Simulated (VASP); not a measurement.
A run of VASP 6.6.1 is set up as follows.

Contents of INCAR:

```
SYSTEM = W
  ALGO = Normal
  EDIFF = 1E-8
  ENCUT = 600
  GGA = CA
  IBRION = 6
  ISIF = 3
  ISMEAR = 1
  LASPH = .TRUE.
  LCHARG = .FALSE.
  LREAL = .FALSE.
  LWAVE = .FALSE.
  NELM = 60
  NFREE = 2
  NSW = 1
  POTIM = 0.015
  PREC = Accurate
  SIGMA = 0.2
```

File KPOINTS:

```
k-points
0
G
  8 8 8
  0 0 0
```

Contents of POSCAR:

```
W
1.0
   -0.0081620000      2.0071130000      2.0121910000
    2.0750340000      0.0068860000      1.9971440000
    2.0847860000      2.0018180000     -0.0028660000
W
1
Direct
    0.0519470000     -0.0191520000     -0.0166250000
```

Potentials or basis: VASP PAW LDA potentials, release 64 (W_sv).

Launch:

```bash
$ cat potpaw_LDA.64/W_sv/POTCAR > POTCAR
$ mpirun -np 1 vasp_std > vasp.out
```

(1) Estimate the Voigt bulk modulus.

## Answers

(1) 248 GPa.

Note on the elastic constants: the pressures along x, y and z are −10.1, −20.0 and −18.5 GPa, with shear stresses of up to 1.5 GPa, from OUTCAR's first "in kB" line. By the convention of its IBRION = 6 tables, VASP leaves the pressure out of the nine constants of the upper-left block (C11, C12, …, C33). The slopes of stress against strain, which give the moduli and decide stability, include it. So each of those nine had the mean of the pressures along its two axes added, and the others, such as C44, are unchanged. For a stress that isn't hydrostatic this is approximate, and the constants may still be off by about 9.9 GPa. That makes C11 210 GPa in place of 220, and the Voigt bulk modulus 248 GPa in place of 264.

Caveat: the cell differs from its parent crystal (the cell strained at random); the cell is under stress, which shifts elastic constants; the elastic tensor has a negative eigenvalue, so either the cell is unstable as it stands or the mesh is too thin.

Cost: the LDA elastic-constant run behind this took 5.2 min (wall time) on one MPI rank of Intel Xeon Platinum 8259CL (Skylake/Cascade Lake). The host was shared with other jobs.
